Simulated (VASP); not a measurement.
# ZrN in VASP: further runs

Runs on ZrN. Level: PBE. Tasks: single point.

All numbers are computed with VASP 6.6.1; they aren't measurements. Logs are shortened: lines on timing, memory, paths and dates and some standing lists are left out, and cuts for length are marked.

### 1 The cell of the first run

The cell holds layers a few Å apart, 4 atoms: a = 3.253 Å, b = 3.253 Å, c = 7.345 Å, α = 63.71°, β = 63.71°, γ = 60.00°.

### 2 Single point, PBE

INCAR reads:

```
SYSTEM = ZrN
PREC = Accurate ; ENCUT = 520
EDIFF = 1E-6 ; ISMEAR = 0
SIGMA = 0.05 ; LREAL = .FALSE.
LASPH = .TRUE. ; NELM = 120
ALGO = Normal ; ISIF = 2
LWAVE = .FALSE. ; LCHARG = .FALSE.
GGA = PE ; NBANDS = 25
GGA_COMPAT = .FALSE. ; NELMDL = -8
```

KPOINTS reads:

```
Automatic mesh
0
G
  6 6 6
  0 0 0
```

POSCAR reads:

```
ZrN
1.0
    0.0000000000      2.3000000000      2.3000000000
    2.3000000000      0.0000000000      2.3000000000
    5.1773502692      5.1773502692     -0.5773502692
Zr N
2 2
Direct
    0.5264063111      0.5264063111      0.2103905333
    0.5792189333      0.5792189333      0.6311716000
    0.0000000000      0.0000000000      0.0000000000
    0.0528126222      0.0528126222      0.4207810667
```

Potentials or basis: VASP PAW PBE potentials, release 64 (Zr_sv, N).

The run is started by

```console
$ cat potpaw_PBE.64/Zr_sv/POTCAR potpaw_PBE.64/N/POTCAR > POTCAR
$ mpirun -np 1 vasp_std > vasp.out
```

OUTCAR:

```text
SYSTEM = ZrN
   PREC = Accurate
   ENCUT = 520
   EDIFF = 1E-6
   ISMEAR = 0
   LREAL = .FALSE.
   LASPH = .TRUE.
   NELM = 120
   ISIF = 2
   GGA = PE
   NELMDL = -8

 ion  position               nearest neighbor table
   1  0.526  0.526  0.210-   3 2.30   3 2.30   3 2.30   4 2.30   4 2.30   4 2.30   2 3.25   2 3.25
                             2 3.25
   2  0.579  0.579  0.631-   4 2.30   4 2.30   4 2.30   1 3.25   1 3.25   1 3.25
   3  0.000  0.000  0.000-   1 2.30   1 2.30   1 2.30
   4  0.053  0.053  0.421-   2 2.30   2 2.30   2 2.30   1 2.30   1 2.30   1 2.30

  LATTYP: Found a trigonal (rhomboedric) cell.
 ALAT       =     6.5850774447
 COS(alpha) =     0.8780072846

  Lattice vectors:

 A1 = (   5.1773502692,   2.8773502692,  -2.8773502692)
 A2 = (   2.8773502692,   2.8773502692,  -5.1773502692)
 A3 = (   2.8773502692,   5.1773502692,  -2.8773502692)

Analysis of symmetry for initial positions (statically):
=====================================================================
 Subroutine PRICEL returns:
 Original cell was already a primitive cell.

 Routine SETGRP: Setting up the symmetry group for a
 trigonal (rhombohedral) supercell.

 Subroutine GETGRP returns: Found  6 space group operations
 (whereof  6 operations were pure point group operations)
 out of a pool of 12 trial point group operations.

The static configuration has the point symmetry C_3v.

Analysis of symmetry for dynamics (positions and initial velocities):
=====================================================================
 Subroutine PRICEL returns:
 Original cell was already a primitive cell.

 Routine SETGRP: Setting up the symmetry group for a
 trigonal (rhombohedral) supercell.

 Subroutine GETGRP returns: Found  6 space group operations
 (whereof  6 operations were pure point group operations)
 out of a pool of 12 trial point group operations.

The dynamic configuration has the point symmetry C_3v.

 Subroutine INISYM returns: Found  6 space group operations
 (whereof  6 operations are pure point group operations),
 and found     1 'primitive' translations

----------------------------------------------------------------------------------------

                                     Primitive cell

  volume of cell :      57.8305

  direct lattice vectors                    reciprocal lattice vectors
     0.000000000  2.300000000  2.300000000    -0.205910300  0.228872309  0.205910300
     2.300000000  0.000000000  2.300000000     0.228872309 -0.205910300  0.205910300
     5.177350269  5.177350269 -0.577350269     0.091474145  0.091474145 -0.091474145

  length of vectors
     3.252691193  3.252691193  7.344606521     0.370379045  0.370379045  0.158437867

  position of ions in fractional coordinates (direct lattice)
     0.526406311  0.526406311  0.210390533
     0.579218933  0.579218933  0.631171600
     0.000000000  0.000000000  0.000000000
     0.052812622  0.052812622  0.420781067

  ion indices of the primitive-cell ions
   primitive index   ion index
                 1           1
                 2           2
                 3           3
                 4           4

----------------------------------------------------------------------------------------

 KPOINTS: Automatic mesh

Automatic generation of k-mesh.
 Grid dimensions read from file:
 generate k-points for:    6    6    6

 Generating k-lattice:

  Cartesian coordinates                     Fractional coordinates (reciprocal lattice)
    -0.034318383  0.038145385  0.034318383     0.166666667  0.000000000  0.000000000
     0.038145385 -0.034318383  0.034318383     0.000000000  0.166666667  0.000000000
     0.015245691  0.015245691 -0.015245691     0.000000000  0.000000000  0.166666667

  Length of vectors
     0.061729841  0.061729841  0.026406311

  Shift w.r.t. Gamma in fractional coordinates (k-lattice)
     0.000000000  0.000000000  0.000000000

 Subroutine IBZKPT returns following result:
 ===========================================

 Found     32 irreducible k-points:

 Following reciprocal coordinates:
            Coordinates               Weight
  0.000000  0.000000  0.000000      1.000000
  0.166667  0.000000  0.000000      6.000000
  0.333333  0.000000  0.000000      6.000000
  0.500000  0.000000  0.000000      3.000000
  0.166667  0.166667  0.000000      6.000000
  0.333333  0.166667 -0.000000     12.000000
[... 16 lines left out ...]
 -0.166667  0.333333  0.166667     12.000000
 -0.166667 -0.333333  0.166667      6.000000
 [... further k-points ...]
   k-points           NKPTS =     32   k-points in BZ     NKDIM =     32   number of bands    NBANDS=     25
   number of dos      NEDOS =    301   number of ions     NIONS =      4
   total plane-waves  NPLWV =  32256
   dimension x,y,z NGX =    24 NGY =   24 NGZ =   56
   dimension x,y,z NGXF=    48 NGYF=   48 NGZF=  112
   ions per type =               2   2
   NGX,Y,Z   is equivalent  to a cutoff of  12.27, 12.27, 12.68 a.u.
   NGXF,Y,Z  is equivalent  to a cutoff of  24.53, 24.53, 25.35 a.u.
 SYSTEM =  ZrN
   PREC   = accura    normal or accurate (medium, high low for compatibility)
   ISTART =      0    job   : 0-new  1-cont  2-samecut
   ICHARG =      2    charge: 1-file 2-atom 10-const
   ISPIN  =      1    spin polarized calculation?
   LNONCOLLINEAR =      F non collinear calculations
   LSORBIT =      F    spin-orbit coupling
   LASPH  =      T    aspherical Exc in radial PAW
   ENCUT  =  520.0 eV  38.22 Ry    6.18 a.u.   6.05  6.05 13.66*2*pi/ulx,y,z
   NELM   =    120;   NELMIN=  2; NELMDL= -8     # of ELM steps
   EDIFF  = 0.1E-05   stopping-criterion for ELM
   LREAL  =      F    real-space projection
   EDIFFG = 0.1E-04   stopping-criterion for IOM
   NSW    =      0    number of steps for IOM
   IBRION =     -1    ionic relax: 0-MD 1-quasi-New 2-CG
   NFREE  =      0    steps in history (QN), initial steepest desc. (CG)
   ISIF   =      2    stress and relaxation
   ISYM   =      2    0-nonsym 1-usesym 2-fastsym
   POTIM  = 0.5000    time-step for ionic-motion
   TEBEG  =    0.0;   TEEND  =   0.0 temperature during run
   PSTRESS=    0.0 pullay stress
   NELECT =      34.0000    total number of electrons
   NUPDOWN=      -1.0000    fix difference up-down
   EMIN   =  10.00;   EMAX   =-10.00  energy-range for DOS
   EFERMI =   0.00;   METHOD = LEGACY
   ISMEAR =     0;   SIGMA  =   0.05  broadening in eV -4-tet -1-fermi 0-gaus
   EFERMI_NEDOS =   21; number of points for ismear=-14 and -15
   IALGO  =     38    algorithm
   IMIX   =      4    mixing-type and parameters
     AMIX     =   0.40;   BMIX     =  1.00
     AMIX_MAG =   1.60;   BMIX_MAG =  1.00
  volume/ion in A,a.u.               =      14.46        97.56
  Fermi-wavevector in a.u.,A,eV,Ry     =   1.371456  2.591677 25.591101  1.880893
  Thomas-Fermi vector in A             =   2.497152
   LORBIT       =      0    0 simple, 1 ext, 2 COOP (PROOUT), +10 PAW based schemes
   GGA     = PE    functional components
   LHFCALC =     F    Hartree Fock is set to
   AEXX    =    0.0000 exact exchange contribution
   IVDW    =     0    specifies the selected vdW correction
   LEPSILON=     F    determine dielectric tensor
   LRPA    =     F    only Hartree local field effects (RPA)
 non-spin polarized calculation
 Gauss-broadening in eV      SIGMA  =   0.05
  energy-cutoff  :      520.00
  volume of cell :       57.83
 maximum number of plane-waves:      1574
   NGX = 13   NGY = 13   NGZ = 27

 number of electron      34.0000001 magnetization

 Free energy of the ion-electron system (eV)
  ---------------------------------------------------
  ext. energy  EPLUGINS =         0.00000000
  ---------------------------------------------------
  free energy    TOTEN  =       -38.52645665 eV

  energy without entropy =      -38.52423580  energy(sigma->0) =      -38.52534622

 E-fermi :   9.0832     XC(G=0): -11.4693

 val. band max:        9.0355768666   @ k =   0.1667   0.0000   0.0000
 cond. band min:       9.1136671356   @ k =   0.0000   0.0000   0.3333
 fundamental gap:      0.0780902690
 Fermi energy:         9.0831729769

 k-point     1 :       0.0000    0.0000    0.0000
  band No.  band energies     occupation
      1     -40.6169      2.00000
      2     -40.1740      2.00000
      3     -18.9203      2.00000
      4     -18.2997      2.00000
      5     -18.2997      2.00000
      6     -18.1703      2.00000
[... 17 lines left out ...]
     24      11.8988      0.00000
     25      11.8988      0.00000

 k-point     2 :       0.1667    0.0000    0.0000
  band No.  band energies     occupation
      1     -40.5960      2.00000
      2     -40.1532      2.00000
      3     -18.8654      2.00000
      4     -18.4883      2.00000
      5     -18.3420      2.00000
      6     -18.1599      2.00000
[... 17 lines left out ...]
     24      12.3898      0.00000
     25      12.6514      0.00000

 k-point     3 :       0.3333    0.0000    0.0000
  band No.  band energies     occupation
      1     -40.5538      2.00000
      2     -40.1110      2.00000
      3     -18.9029      2.00000
      4     -18.7338      2.00000
      5     -18.4256      2.00000
      6     -18.4243      2.00000
[... 17 lines left out ...]
     24      13.2200      0.00000
     25      14.1793      0.00000

 k-point     4 :       0.5000    0.0000    0.0000
  band No.  band energies     occupation
      1     -40.5326      2.00000
      2     -40.0897      2.00000
      3     -19.0601      2.00000
      4     -18.7922      2.00000
      5     -18.4953      2.00000
      6     -18.4669      2.00000
[... 17 lines left out ...]
     24      13.4814      0.00000
     25      14.5246      0.00000
[... 477 lines left out ...]
 k-point    22 :      -0.3333    0.3333    0.1667
  band No.  band energies     occupation
      1     -40.5220      2.00000
      2     -40.0790      2.00000
      3     -18.8653      2.00000
      4     -18.7884      2.00000
      5     -18.6771      2.00000
      6     -18.4135      2.00000
[... 17 lines left out ...]
     24      13.9075      0.00000
     25      15.2266      0.00000

 k-point    23 :      -0.1667    0.3333    0.1667
  band No.  band energies     occupation
      1     -40.5326      2.00000
      2     -40.0897      2.00000
      3     -18.9612      2.00000
      4     -18.7238      2.00000
      5     -18.5749      2.00000
      6     -18.4698      2.00000
[... 17 lines left out ...]
     24      13.5879      0.00000
     25      14.6629      0.00000

 k-point    24 :      -0.1667   -0.3333    0.1667
  band No.  band energies     occupation
      1     -40.5643      2.00000
      2     -40.1217      2.00000
      3     -18.8284      2.00000
      4     -18.6792      2.00000
      5     -18.4576      2.00000
      6     -18.3038      2.00000
[... 17 lines left out ...]
     24      13.0574      0.00000
     25      13.5352      0.00000

 [... further k-points ...]

------------------------ aborting loop because EDIFF is reached ----------------------------------------

  FORCE on cell =-STRESS in cart. coord.  units (eV):
  Direction    XX          YY          ZZ          XY          YZ          ZX
  --------------------------------------------------------------------------------------
  -------------------------------------------------------------------------------------
  Total       -5.4780494     -5.4780494     -5.4780494     -3.1687176      3.1687176      3.1687176
  in kB     -151.7676504   -151.7676504   -151.7676504    -87.7883340     87.7883340     87.7883340
  external PRESSURE =    -151.7676504 kB  Pullay stress =       0.0000000 kB

 VOLUME and BASIS-vectors are now :
 -----------------------------------------------------------------------------
  energy-cutoff  :      520.00
  volume of cell :       57.83
      direct lattice vectors                 reciprocal lattice vectors
     0.000000000  2.300000000  2.300000000    -0.205910300  0.228872309  0.205910300
     2.300000000  0.000000000  2.300000000     0.228872309 -0.205910300  0.205910300
     5.177350269  5.177350269 -0.577350269     0.091474145  0.091474145 -0.091474145

 POSITION                                       TOTAL-FORCE (eV/Angst)
 -----------------------------------------------------------------------------------
      2.30000      2.30000      2.30000        -1.580709     -1.580709      1.580709
      4.60000      4.60000      2.30000         1.393617      1.393617     -1.393617
      0.00000      0.00000      0.00000         0.060716      0.060716     -0.060716
      2.30000      2.30000     -0.00000         0.126375      0.126375     -0.126375
 -----------------------------------------------------------------------------------
    total drift:                                0.000390      0.000390     -0.000384

  FREE ENERGIE OF THE ION-ELECTRON SYSTEM (eV)
  ---------------------------------------------------
  free  energy   TOTEN  =       -38.5264566484 eV

  energy  without entropy=      -38.5242358002  energy(sigma->0) =      -38.52534622
```

It took 48 s on 1 thread of Intel Xeon Platinum 8259CL at 2.50GHz (Skylake/Cascade Lake), shared host; peak memory 0.19 GiB.

What came out:

- Free energy: -38.5265 eV
- Largest force: 2.738 eV/Å
- Band gap on the k mesh: zero (bands 17 and 18 overlap by 0.26 eV)

Forces in eV/Å, atoms in the order of the input:
```
Zr  -1.581 -1.581  1.581
Zr   1.394  1.394 -1.394
N    0.061  0.061 -0.061
N    0.126  0.126 -0.126
```

Caveat: the k points lie up to 0.38 Å⁻¹ apart.

### 3 Single point, PBE

This run uses another cell than the first one, of 16.75 Å³/atom.

INCAR reads:

```
SYSTEM = ZrN
ALGO = Normal ; EDIFF = 1E-6
ENCUT = 520 ; GGA = PE
GGA_COMPAT = .FALSE. ; ISIF = 2
ISMEAR = 0 ; LASPH = .TRUE.
LCHARG = .FALSE. ; LREAL = .FALSE.
LWAVE = .FALSE. ; NBANDS = 25
NELM = 120 ; NELMDL = -8
PREC = Accurate ; SIGMA = 0.05
```

KPOINTS reads:

```
k-points
0
G
  6 6 6
  0 0 0
```

POSCAR reads:

```
ZrN
1.0
    0.0000000000      2.3000000000      2.3000000000
    2.3000000000      0.0000000000      2.3000000000
    5.7547005384      5.7547005384     -1.1547005384
Zr N
2 2
Direct
    0.5455895165      0.5455895165      0.1816157253
    0.6367685494      0.6367685494      0.5448471759
    0.0000000000      0.0000000000      0.0000000000
    0.0911790329      0.0911790329      0.3632314506
```

Potentials or basis: VASP PAW PBE potentials, release 64 (Zr_sv, N).

The run is started by

```console
$ cat potpaw_PBE.64/Zr_sv/POTCAR potpaw_PBE.64/N/POTCAR > POTCAR
$ mpirun -np 1 vasp_std > vasp.out
```

It took 60 s on 1 thread of Intel Xeon Platinum 8259CL at 2.50GHz (Skylake/Cascade Lake), shared host; peak memory 0.2 GiB.

Results (log left out):

| Item | Value |
| --- | --- |
| Free energy | -36.4372 eV |
| Largest force | 4.518 eV/Å |
| Band gap on the k mesh | zero (bands 17 and 18 overlap by 0.44 eV) |

Forces on the atoms (eV/Å):
```
Zr  -2.608 -2.608  2.608
Zr   0.576  0.576 -0.576
N    1.642  1.642 -1.642
N    0.390  0.390 -0.390
```

Levels at points of the mesh, in eV from the Fermi level:
| k point | band 13 | band 14 | band 15 | band 16 | band 17 | band 18 | band 19 | band 20 | band 21 | band 22 |
| --- | --- | --- | --- | --- | --- | --- | --- | --- | --- | --- |
| (0.00, 0.00, 0.00) | -4.16 | -1.98 | -0.65 | -0.54 | -0.54 | 1.13 | 1.13 | 1.19 | 2.73 | 2.81 |
| (0.50, 0.00, 0.00) | -4.21 | -2.54 | -1.74 | -0.48 | -0.45 | 0.61 | 2.22 | 2.52 | 3.35 | 4.30 |
| (0.00, 0.00, 0.50) | -4.16 | -2.73 | -0.59 | -0.59 | 0.39 | 0.87 | 1.15 | 1.15 | 2.84 | 2.84 |
| (0.50, 0.00, 0.50) | -4.20 | -2.61 | -1.73 | -0.64 | -0.52 | 0.74 | 1.81 | 2.97 | 3.42 | 4.35 |

Caveat: the k points lie up to 0.37 Å⁻¹ apart.

### 4 Single point, PBE

This run uses another cell than the first one, of 19.04 Å³/atom.

INCAR reads:

```
SYSTEM = ZrN
  PREC = Accurate
  ENCUT = 520
  EDIFF = 1E-6
  ISMEAR = 0
  SIGMA = 0.05
  LREAL = .False.
  LASPH = .True.
  NELM = 120
  ALGO = Normal
  ISIF = 2
  LWAVE = .False.
  LCHARG = .True.
  GGA = PE
  LELF = .True.
  LVHAR = .True.
  NBANDS = 25
  GGA_COMPAT = .False.
  NELMDL = -8
```

KPOINTS reads:

```
regular mesh
0
Gamma
  6 6 6
  0 0 0
```

POSCAR reads:

```
ZrN
1.0
    0.0000000000      2.3000000000      2.3000000000
    2.3000000000      0.0000000000      2.3000000000
    6.3320508076      6.3320508076     -1.7320508076
Zr N
2 2
Direct
    0.5601567265      0.5601567265      0.1597649103
    0.6804701795      0.6804701795      0.4792947308
    0.0000000000      0.0000000000      0.0000000000
    0.1203134530      0.1203134530      0.3195298205
```

The run is started by

```console
$ cat potpaw_PBE.64/Zr_sv/POTCAR potpaw_PBE.64/N/POTCAR > POTCAR
$ mpirun -np 1 vasp_std > vasp.out
```

Wall time 77 s (1 thread of Intel Xeon Platinum 8259CL at 2.50GHz (Skylake/Cascade Lake), shared host); peak memory 0.21 GiB.

Results (log left out):

```
Free energy            : -35.7720 eV
Largest force          : 4.875 eV/Å
Band gap on the k mesh : zero (bands 17 and 18 overlap by 0.07 eV)
```

Forces on the atoms (eV/Å):
```
Zr  -2.814 -2.814  2.814
Zr  -0.033 -0.033  0.033
N    2.262  2.262 -2.262
N    0.586  0.586 -0.586
```

Levels at points of the mesh, in eV from the Fermi level:
```
           k point  band 13  band 14  band 15  band 16  band 17  band 18  band 19  band 20  band 21  band 22
(0.00, 0.00, 0.00)    -4.03    -1.71    -0.62    -0.34    -0.34     0.91     1.30     1.30     2.89     3.01
(0.50, 0.00, 0.00)    -4.09    -2.32    -1.33    -0.25    -0.06     0.39     2.20     2.68     3.49     4.48
(0.00, 0.00, 0.50)    -4.03    -2.09    -0.35    -0.35     0.10     0.60     1.31     1.31     3.01     3.01
(0.50, 0.00, 0.50)    -4.08    -2.33    -1.32    -0.26    -0.19     0.49     2.05     2.88     3.51     4.49
```

Caveat: the k points lie up to 0.37 Å⁻¹ apart.

(Part 1 of 2 ends here.)

The gap in the log of VASP goes by the Fermi energy; the results here count the filled bands.